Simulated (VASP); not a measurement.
Input of a VASP 6.6.1 run:

File INCAR:

```
ALGO = Normal
EDIFF = 1E-6
ENCUT = 600
GGA = PS
GGA_COMPAT = False
ISIF = 2
ISMEAR = 0
LASPH = True
LCHARG = True
LELF = True
LREAL = False
LVHAR = True
LWAVE = False
NBANDS = 30
NELM = 120
PREC = Accurate
SIGMA = 0.1
```

File KPOINTS:

```
k-points
0
Gamma
  14 14 14
```

The input POSCAR:

```
Cu3Au
1.0
    3.7453838163      0.0000000000      0.0000000000
    0.0000000000      3.7453838163      0.0000000000
    0.0000000000      0.0000000000      3.6385813452
Cu Au
3 1
Direct
    0.0000000000      0.5000000000      0.5000000000
    0.5000000000      0.5000000000      0.0000000000
    0.5000000000      0.0000000000      0.5000000000
    0.0000000000      0.0000000000      0.0000000000
```

Potentials or basis: VASP PAW PBE potentials, release 64 (Cu, Au).

The run is started by

```bash
$ cat potpaw_PBE.64/Cu/POTCAR potpaw_PBE.64/Au/POTCAR > POTCAR
$ mpirun -np 1 vasp_std > vasp.out
```

Problem. What does it give for the band gap on the k mesh?

Solution. Zero (band 22 reaches 9.70 eV, above the bottom of band 23 at 7.32 eV).

Problem. Estimate the pressure.

Solution. 0.9 GPa.

Stress tensor (GPa, compression positive):
```
0.35 0.00 0.00
0.00 0.35 0.00
0.00 0.00 2.02
```

Caveat: the cell differs from its parent crystal (uniaxial strain along c: -2.0 %, then relaxed in part); the PAW data sets were made with another functional, which shifts forces and pressure a little; spin-orbit coupling is left out, which moves the levels of the heavy elements.

The PBEsol single point behind this (4 atoms in its input) needed 3.3 min of wall time on one MPI rank of Intel Xeon 6975P-C (Granite Rapids). The host was shared, so the time is rough.
